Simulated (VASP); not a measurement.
# Hf4H3 (P4/mmm) in VASP: further runs

Hf4H3 is run at these levels: PBE; tasks: single point, relaxation of cell and atoms.

All numbers are computed with VASP 6.6.1; they aren't measurements. Logs are shortened: lines on timing, memory, paths and dates and some standing lists are left out, and cuts for length are marked.

## (1) The cell of the first run

The structure is tetragonal, space group P4/mmm (No. 123). Conventional cell: a = 5.912 Å, b = 5.912 Å, c = 2.931 Å, α = 90.00°, β = 90.00°, γ = 90.00°. Hf (site symmetry m2m) has 6 H at 2.20 to 3.08 Å and 6 Hf at 2.93 to 2.96 Å within 3.1 Å. H (site symmetry 4/mmm) has 8 Hf at 2.55 Å and 2 H at 2.93 Å within 3.4 Å. Within 1.8 Å of H (site symmetry 4mm) lie 2 H at 1.34 to 1.59 Å.

The cell was generated, and may not be a known phase.

## (2) Single point, PBE

Contents of INCAR:

```
SYSTEM = Hf4H3
PREC = Accurate ; ENCUT = 500
EDIFF = 1E-6 ; ISMEAR = 0
SIGMA = 0.2 ; LREAL = .False.
LASPH = .True. ; NELM = 120
ALGO = Normal ; ISIF = 2
LWAVE = .False. ; LCHARG = .True.
GGA = PE ; LELF = .True.
LVHAR = .True. ; NBANDS = 30
GGA_COMPAT = .False.
```

Contents of KPOINTS:

```
Automatic mesh
0
Gamma
  3 3 4
  0 0 0
```

Contents of POSCAR:

```
Hf4H3
1.0
    5.9115441265      0.0000000000      0.0000000000
    0.0000000000      5.9115441265      0.0000000000
    0.0000000000      0.0000000000      2.9311250801
Hf H
4 3
Direct
    0.7501509549      0.7501509549      0.0000000000
    0.2498490451      0.2498490451      0.0000000000
    0.2498490451      0.7501509549      0.0000000000
    0.7501509549      0.2498490451      0.0000000000
    0.0000000000      0.0000000000      0.5000000000
    0.5000000000      0.5000000000      0.2289789982
    0.5000000000      0.5000000000      0.7710210018
```

Potentials or basis: VASP PAW PBE potentials, release 64 (Hf_pv, H).

The run is started by

```bash
> cat potpaw_PBE.64/Hf_pv/POTCAR potpaw_PBE.64/H/POTCAR > POTCAR
> mpirun -np 1 vasp_std > vasp.out
```

OUTCAR:

```text
SYSTEM = Hf4H3
   PREC = Accurate
   ENCUT = 500
   EDIFF = 1E-6
   ISMEAR = 0
   LREAL = .False.
   LASPH = .True.
   NELM = 120
   ISIF = 2
   GGA = PE

 ion  position               nearest neighbor table
   1  0.750  0.750  0.000-   6 2.20   7 2.20   3 2.95   4 2.95   4 2.96   3 2.96
   2  0.250  0.250  0.000-   6 2.20   7 2.20   3 2.95   4 2.95   4 2.96   3 2.96
   3  0.250  0.750  0.000-   6 2.20   7 2.20   1 2.95   2 2.95   1 2.96   2 2.96
   4  0.750  0.250  0.000-   6 2.20   7 2.20   1 2.95   2 2.95   1 2.96   2 2.96
   5  0.000  0.000  0.500-
   6  0.500  0.500  0.229-   1 2.20   2 2.20   3 2.20   4 2.20
   7  0.500  0.500  0.771-   1 2.20   2 2.20   3 2.20   4 2.20

  LATTYP: Found a simple tetragonal cell.
 ALAT       =     5.9115441265
 C/A-ratio  =     0.4958307030

  Lattice vectors:

 A1 = (   5.9115441265,   0.0000000000,   0.0000000000)
 A2 = (   0.0000000000,   5.9115441265,   0.0000000000)
 A3 = (   0.0000000000,   0.0000000000,   2.9311250801)

Analysis of symmetry for initial positions (statically):
=====================================================================
 Subroutine PRICEL returns:
 Original cell was already a primitive cell.

 Routine SETGRP: Setting up the symmetry group for a
 simple tetragonal supercell.

 Subroutine GETGRP returns: Found 16 space group operations
 (whereof 16 operations were pure point group operations)
 out of a pool of 16 trial point group operations.

The static configuration has the point symmetry D_4h.

Analysis of symmetry for dynamics (positions and initial velocities):
=====================================================================
 Subroutine PRICEL returns:
 Original cell was already a primitive cell.

 Routine SETGRP: Setting up the symmetry group for a
 simple tetragonal supercell.

 Subroutine GETGRP returns: Found 16 space group operations
 (whereof 16 operations were pure point group operations)
 out of a pool of 16 trial point group operations.

The dynamic configuration has the point symmetry D_4h.

 Subroutine INISYM returns: Found 16 space group operations
 (whereof 16 operations are pure point group operations),
 and found     1 'primitive' translations

[... 87 lines left out ...]
   NELM   =    120;   NELMIN=  2; NELMDL= -5     # of ELM steps
   EDIFF  = 0.1E-05   stopping-criterion for ELM
   LREAL  =      F    real-space projection
   EDIFFG = 0.1E-04   stopping-criterion for IOM
   NSW    =      0    number of steps for IOM
   IBRION =     -1    ionic relax: 0-MD 1-quasi-New 2-CG
   NFREE  =      0    steps in history (QN), initial steepest desc. (CG)
   ISIF   =      2    stress and relaxation
   ISYM   =      2    0-nonsym 1-usesym 2-fastsym
   POTIM  = 0.5000    time-step for ionic-motion
   TEBEG  =    0.0;   TEEND  =   0.0 temperature during run
   PSTRESS=    0.0 pullay stress
   NELECT =      43.0000    total number of electrons
   NUPDOWN=      -1.0000    fix difference up-down
   EMIN   =  10.00;   EMAX   =-10.00  energy-range for DOS
   EFERMI =   0.00;   METHOD = LEGACY
   ISMEAR =     0;   SIGMA  =   0.20  broadening in eV -4-tet -1-fermi 0-gaus
   EFERMI_NEDOS =   21; number of points for ismear=-14 and -15
   IALGO  =     38    algorithm
   IMIX   =      4    mixing-type and parameters
     AMIX     =   0.40;   BMIX     =  1.00
     AMIX_MAG =   1.60;   BMIX_MAG =  1.00
  volume/ion in A,a.u.               =      14.63        98.75
  Fermi-wavevector in a.u.,A,eV,Ry     =   1.225798  2.316422 20.443852  1.502581
  Thomas-Fermi vector in A             =   2.360823
   LORBIT       =      0    0 simple, 1 ext, 2 COOP (PROOUT), +10 PAW based schemes
   GGA     = PE    functional components
   LHFCALC =     F    Hartree Fock is set to
   AEXX    =    0.0000 exact exchange contribution
   IVDW    =     0    specifies the selected vdW correction
   LEPSILON=     F    determine dielectric tensor
   LRPA    =     F    only Hartree local field effects (RPA)
 non-spin polarized calculation
 Gauss-broadening in eV      SIGMA  =   0.20
  energy-cutoff  :      500.00
  volume of cell :      102.43
 maximum number of plane-waves:      2611
 NGX is ok and might be reduce to    48

 number of electron      43.0000003 magnetization

 Free energy of the ion-electron system (eV)
  ---------------------------------------------------
  ext. energy  EPLUGINS =         0.00000000
  ---------------------------------------------------
  free energy    TOTEN  =       -45.80263065 eV

  energy without entropy =      -45.66878062  energy(sigma->0) =      -45.73570563

 E-fermi :   4.2933     XC(G=0): -10.9875

 val. band max:        4.2917581994   @ k =   0.3333   0.0000   0.5000
 cond. band min:       4.3673796834   @ k =   0.3333   0.3333   0.2500
 fundamental gap:      0.0756214840
 Fermi energy:         4.2932750875

 k-point     1 :       0.0000    0.0000    0.0000
  band No.  band energies     occupation
      1     -26.8019      2.00000
      2     -26.5812      2.00000
      3     -26.5738      2.00000
      4     -26.5738      2.00000
      5     -25.9073      2.00000
      6     -25.8521      2.00000
[... 286 lines left out ...]
     29       7.7536      0.00000
     30       7.7644      0.00000

------------------------ aborting loop because EDIFF is reached ----------------------------------------

  FORCE on cell =-STRESS in cart. coord.  units (eV):
  Direction    XX          YY          ZZ          XY          YZ          ZX
  --------------------------------------------------------------------------------------
  -------------------------------------------------------------------------------------
  Total        0.2066655      0.2066655     -0.2645625      0.0000000      0.0000000      0.0000000
  in kB        3.2325289      3.2325289     -4.1381164      0.0000000      0.0000000      0.0000000
  external PRESSURE =       0.7756471 kB  Pullay stress =       0.0000000 kB

 VOLUME and BASIS-vectors are now :
 -----------------------------------------------------------------------------
  energy-cutoff  :      500.00
  volume of cell :      102.43
      direct lattice vectors                 reciprocal lattice vectors
     5.911544126  0.000000000  0.000000000     0.169160541  0.000000000  0.000000000
     0.000000000  5.911544126  0.000000000     0.000000000  0.169160541  0.000000000
     0.000000000  0.000000000  2.931125080     0.000000000  0.000000000  0.341165925

 POSITION                                       TOTAL-FORCE (eV/Angst)
 -----------------------------------------------------------------------------------
      4.43455      4.43455      0.00000        -0.027298     -0.027298      0.000000
      1.47699      1.47699      0.00000         0.027298      0.027298      0.000000
      1.47699      4.43455      0.00000         0.027298     -0.027298     -0.000000
      4.43455      1.47699      0.00000        -0.027298      0.027298      0.000000
      0.00000      0.00000      1.46556         0.000000      0.000000      0.000000
      2.95577      2.95577      0.67117         0.000000      0.000000      0.025977
      2.95577      2.95577      2.25996         0.000000      0.000000     -0.025977
 -----------------------------------------------------------------------------------
    total drift:                                0.000000      0.000000      0.000000

  FREE ENERGIE OF THE ION-ELECTRON SYSTEM (eV)
  ---------------------------------------------------
  free  energy   TOTEN  =       -45.8026306476 eV

  energy  without entropy=      -45.6687806161  energy(sigma->0) =      -45.73570563
```

It took 41 s on 1 thread of AMD EPYC (Zen 3), shared host; peak memory 0.19 GiB.

What came out:

```
Free energy            : -45.8026 eV
Pressure               : 0.1 GPa
Largest force          : 0.039 eV/Å
Band gap on the k mesh : zero (an odd number of electrons rules out a gap without spin polarisation)
```

Forces in eV/Å, atoms in the order of the input:
```
Hf  -0.027 -0.027  0.000
Hf   0.027  0.027  0.000
Hf   0.027 -0.027  0.000
Hf  -0.027  0.027  0.000
H    0.000  0.000  0.000
H    0.000  0.000  0.026
H    0.000  0.000 -0.026
```

Levels at points of the mesh, in eV from the Fermi level:
```csv
k point,band 19,band 20,band 21,band 22,band 23,band 24,band 25,band 26
"(0.00, 0.00, 0.00)",-1.54,-0.98,-0.75,-0.75,-0.18,1.06,2.45,2.45
"(0.00, 0.00, 0.50)",-1.72,-0.98,-0.98,-0.60,0.24,2.58,2.58,2.98
```

Caveat: the k points lie up to 0.54 Å⁻¹ apart, too coarse for converged energies and pressures of a metal; spin-orbit coupling is left out, which moves the levels of the heavy elements; an odd number of electrons without spin polarisation forces a metal; a magnetic or distorted state may lie lower.

## (3) Relaxation of cell and atoms, PBE

This run uses another cell than the first one, of 16.42 Å³/atom.

Contents of INCAR:

```
SYSTEM = Hf4H3
PREC     = Accurate       ! precision mode
ENCUT    = 500            ! plane-wave cutoff, eV
EDIFF    = 1E-7           ! SCF threshold, eV
ISMEAR   = 0              ! smearing method
SIGMA    = 0.2            ! smearing width, eV
LREAL    = .FALSE.        ! projectors in reciprocal space
LASPH    = .TRUE.         ! aspherical terms in the spheres
NELM     = 120            ! most SCF steps
ALGO     = Normal         ! electronic algorithm
ISIF     = 3              ! what is computed and relaxed
LWAVE    = .FALSE.        ! write WAVECAR
LCHARG   = .FALSE.        ! write CHGCAR
GGA      = PE             ! functional
IBRION   = 2              ! ionic algorithm
NSW      = 36             ! ionic steps
EDIFFG   = -0.08          ! ionic threshold
GGA_COMPAT= .FALSE.      
NELMIN   = 4
```

Contents of KPOINTS:

```
Automatic mesh
0
G
  3 3 4
  0 0 0
```

Contents of POSCAR:

```
Hf4H3
1.0
    5.3381200700      0.0000000000      0.0000000000
    0.0000000000      5.3381200700      0.0000000000
    0.0000000000      0.0000000000      4.0346439200
Hf H
4 3
Direct
    0.7796729900      0.7796729900      0.0000000000
    0.2203270100      0.2203270100      0.0000000000
    0.2203270100      0.7796729900      0.0000000000
    0.7796729900      0.2203270100      0.0000000000
    0.0000000000      0.0000000000      0.5000000000
    0.5000000000      0.5000000000      0.2796028200
    0.5000000000      0.5000000000      0.7203971800
```

Potentials or basis: VASP PAW PBE potentials, release 64 (Hf_pv, H).

The run is started by

```bash
> cat potpaw_PBE.64/Hf_pv/POTCAR potpaw_PBE.64/H/POTCAR > POTCAR
> mpirun -np 1 vasp_std > vasp.out
```

OUTCAR:

```text
SYSTEM = Hf4H3
   PREC = Accurate
   ENCUT = 500
   EDIFF = 1E-7
   ISMEAR = 0
   LREAL = .FALSE.
   LASPH = .TRUE.
   NELM = 120
   ISIF = 3
   GGA = PE
   IBRION = 2
   NSW = 36
   EDIFFG = -0.08
   NELMIN = 4

 ion  position               nearest neighbor table
   1  0.780  0.780  0.000-   3 2.35   4 2.35   4 2.99   3 2.99   2 3.33   2 3.80   2 3.80
   2  0.220  0.220  0.000-   3 2.35   4 2.35   4 2.99   3 2.99   1 3.33   1 3.80   1 3.80
   3  0.220  0.780  0.000-   1 2.35   2 2.35   1 2.99   2 2.99   4 3.33   4 3.80   4 3.80
   4  0.780  0.220  0.000-   1 2.35   2 2.35   1 2.99   2 2.99   3 3.33   3 3.80   3 3.80
   5  0.000  0.000  0.500-
   6  0.500  0.500  0.280-
   7  0.500  0.500  0.720-

  LATTYP: Found a simple tetragonal cell.
 ALAT       =     5.3381200700
 C/A-ratio  =     0.7558173790

  Lattice vectors:

 A1 = (   5.3381200700,   0.0000000000,   0.0000000000)
 A2 = (   0.0000000000,   5.3381200700,   0.0000000000)
 A3 = (   0.0000000000,   0.0000000000,   4.0346439200)

Analysis of symmetry for initial positions (statically):
=====================================================================
 Subroutine PRICEL returns:
 Original cell was already a primitive cell.

 Routine SETGRP: Setting up the symmetry group for a
[... 155 lines left out ...]

 number of electron      43.0000005 magnetization

 Free energy of the ion-electron system (eV)
  ---------------------------------------------------
  ext. energy  EPLUGINS =         0.00000000
  ---------------------------------------------------
  free energy    TOTEN  =       -39.72386186 eV

  energy without entropy =      -39.59096511  energy(sigma->0) =      -39.65741348

------------------------ aborting loop because EDIFF is reached ----------------------------------------

  FORCE on cell =-STRESS in cart. coord.  units (eV):
  Direction    XX          YY          ZZ          XY          YZ          ZX
  --------------------------------------------------------------------------------------
  -------------------------------------------------------------------------------------
  Total       16.8510222     16.8510222     -8.3574105      0.0000000      0.0000000      0.0000000
  in kB      234.8307385    234.8307385   -116.4663403      0.0000000      0.0000000      0.0000000
  external PRESSURE =     117.7317123 kB  Pullay stress =       0.0000000 kB
[... 625 lines left out ...]
     24       4.5477      0.00000
     25       4.6319      0.00000

[... ionic steps 4 to 14 ...]

--------------------------------------- Ionic step       15  -------------------------------------------

 number of electron      42.9999992 magnetization

------------------------ aborting loop because EDIFF is reached ----------------------------------------
[... 77 lines left out ...]
--------------------------------------- Ionic step       17  -------------------------------------------

 number of electron      42.9999986 magnetization

 Free energy of the ion-electron system (eV)
  ---------------------------------------------------
  ext. energy  EPLUGINS =         0.00000000
  ---------------------------------------------------
  free energy    TOTEN  =       -45.79273739 eV

  energy without entropy =      -45.66406329  energy(sigma->0) =      -45.72840034

 E-fermi :   4.3444     XC(G=0): -11.0187

 val. band max:        4.3178508561   @ k =   0.3333   0.3333   0.0000
 cond. band min:       4.3491644592   @ k =   0.3333   0.0000   0.5000
 fundamental gap:      0.0313136031
 Fermi energy:         4.3443626331
[... 284 lines left out ...]
  FREE ENERGIE OF THE ION-ELECTRON SYSTEM (eV)
  ---------------------------------------------------
  free  energy   TOTEN  =       -45.7927373917 eV

  energy  without entropy=      -45.6640632874  energy(sigma->0) =      -45.72840034

 reached required accuracy - stopping structural energy minimisation
```

Wall time 8.3 min (1 thread of Intel Xeon (Emerald Rapids), shared host); peak memory 0.23 GiB.

Results:

* Free energy: -45.7927 eV
* Relaxed volume: 14.53 Å³/atom
* Relaxed cell: a = 5.900 Å, b = 5.900 Å, c = 2.922 Å, α = 90.00°, β = 90.00°, γ = 90.00°
* Space group after relaxing (to 0.1 Å): P4/mmm (No. 123)
* Energy gained by relaxing: 867.0 meV/atom
* Ionic steps: 17
* Pressure after relaxing: 0.6 GPa
* Largest force after relaxing: 0.074 eV/Å
* Band gap on the k mesh: zero (an odd number of electrons rules out a gap without spin polarisation)

Forces in eV/Å, atoms in the order of the input:
```
Hf  -0.008 -0.008  0.000
Hf   0.008  0.008  0.000
Hf   0.008 -0.008  0.000
Hf  -0.008  0.008  0.000
H    0.000  0.000  0.000
H    0.000  0.000 -0.074
H    0.000  0.000  0.074
```

Stress tensor (GPa, compression positive):
```
0.63 0.00 0.00
0.00 0.63 0.00
0.00 0.00 0.49
```

The path:
```csv
step,energy change (eV),largest force (eV/Å),pressure (GPa),volume (Å³)
1,0.0000,7.9884,11.77,114.97
2,-3.7653,2.2294,-6.44,134.97
3,-4.5729,0.7171,-5.63,127.58
4,-4.5792,0.7273,-5.43,127.20
5,-4.5803,0.7356,-5.25,126.88
6,-5.1510,0.4494,-3.07,117.77
7,-5.6283,0.7322,1.27,106.74
8,-4.6127,2.5849,25.63,85.54
9,-5.6865,0.7749,3.57,102.96
10,-5.9037,0.1945,0.16,103.37
11,-4.3132,1.4397,1.68,101.65
12,-6.0249,0.4027,-0.98,103.36
13,-6.0256,0.4391,-1.02,103.35
14,-6.0334,0.3608,0.20,101.63
15,-6.0470,0.3994,-0.36,102.39
16,-6.0678,0.0821,0.82,101.59
17,-6.0689,0.0735,0.58,101.74
```

Final structure:
```
Hf H
1.0
     5.90048    0.00000    0.00000
     0.00000    5.90048    0.00000
     0.00000    0.00000    2.92215
Hf H
4 3
Direct
  0.74961 0.74961 0.00000
  0.25039 0.25039 0.00000
  0.25039 0.74961 0.00000
  0.74961 0.25039 0.00000
  0.00000 0.00000 0.50000
  0.50000 0.50000 0.24084
  0.50000 0.50000 0.75916
```

Caveat: the k points lie up to 0.54 Å⁻¹ apart in the final cell, too coarse for converged energies and pressures of a metal; a cell axis changed by over 15 % at a fixed basis, so the end point is rough; spin-orbit coupling is left out, which moves the levels of the heavy elements; an odd number of electrons without spin polarisation forces a metal; a magnetic or distorted state may lie lower; the relaxation stopped at a loose force limit of 0.08 eV/Å, so its end isn't a converged minimum.

The gap in the log of VASP goes by the Fermi energy; the results here count the filled bands.